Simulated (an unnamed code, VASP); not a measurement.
## One calculation of GeSbTe3, two programs

INCAR

```
SYSTEM = GeSbTe3
  ALGO = Normal
  EDIFF = 1E-6
  ENCUT = 500
  GGA = PE
  GGA_COMPAT = .False.
  ISIF = 2
  ISMEAR = 0
  LASPH = .True.
  LCHARG = .False.
  LREAL = .False.
  LWAVE = .False.
  NBANDS = 26
  NELM = 120
  PREC = Accurate
  SIGMA = 0.15
```

File KPOINTS:

```
k-points
0
Gamma
  12 12 12
  0 0 0
```

POSCAR

```
GeSbTe3
1.0
    2.1397884708      1.2354074497     10.7125831353
   -2.1397884708      1.2354074497     10.7125831353
    0.0000000000     -2.4708148993     10.7125831353
Ge Sb Te
1 1 3
Direct
    0.5998296922      0.5998296922      0.5998296922
    0.3954376019      0.3954376019      0.3954376019
    0.9991310257      0.9991310257      0.9991310257
    0.7874280286      0.7874280286      0.7874280286
    0.2181746516      0.2181746516      0.2181746516
```

Input for the unnamed code:

```yaml
crystal:
  lattice:
    - [2.1397884708, 1.2354074497, 10.7125831353]
    - [-2.1397884708, 1.2354074497, 10.7125831353]
    - [0.0, -2.4708148993, 10.7125831353]
  atoms:
    - { symbol: Ge, position: [0.5998296922, 0.5998296922, 0.5998296922] }
    - { symbol: Sb, position: [0.3954376019, 0.3954376019, 0.3954376019] }
    - { symbol: Te, position: [0.9991310257, 0.9991310257, 0.9991310257] }
    - { symbol: Te, position: [0.7874280286, 0.7874280286, 0.7874280286] }
    - { symbol: Te, position: [0.2181746516, 0.2181746516, 0.2181746516] }
basis:
  ecutwfc: 420
kpoints:
  mp_grid: { grid: [12, 12, 12] }
hamiltonian:
  xc: pbe
scf:
  occupations: { method: gaussian, width: 0.15 }
output:
  forces: true
  stress: true
  eigenvalues: true
```

Change from the starting cell: strain +0.030 along x and y, +0.030 along z, atoms carried along.

Alike in both runs: task single point; functional PBE; k mesh 12 × 12 × 12; occupations gaussian, width 0.15 eV; no spin polarisation.

```csv
,VASP,unnamed code
version,VASP 6.6.1,unnamed code
potentials or method,"VASP PAW PBE potentials, release 64 (Ge_d, Sb, Te)","scalar-relativistic, plane waves, PAW"
plane-wave cutoff (eV),500,420
valence electrons in the cell,37,77
```

|  | VASP | unnamed code | unnamed code less VASP |
| --- | --- | --- | --- |
| gap on the k mesh at the Fermi level (eV) | none | none | - |
| pressure (GPa) | -3.4 | -3.4 | +0.03 |
| traceless stress, the component that is largest in VASP (GPa) | -0.26 | -0.27 | -0.007 |
| rms of the force components (eV/Å) | 0.204 | 0.206 | +0.0029 |

Atom by atom the forces differ by 0.005 eV/Å (rms over components). A gap of «none» marks a metal or a gap that the smearing closes. With one functional, cell and mesh, what is left measures potentials, basis and numerics. VASP's potentials hold 37 valence electrons a cell and the unnamed code's 77, so a difference there can come from the potentials and not from the codes.

Neither program's run includes spin-orbit coupling.

How long it took:

- unnamed code: 26 s of wall time on 2 threads of an Intel Xeon 6975P-C (Granite Rapids), started by `dft run input.yaml --threads 2 --pin off --max-ram 5120MiB --backend cpu --events-out ev --progress --plain --runs-dir out`.

Each time is that of a single run on a host shared with other jobs, which can slow it. A run may also have computed things that aren't shown. The unnamed code was a development build. These times show the scale of the cost.
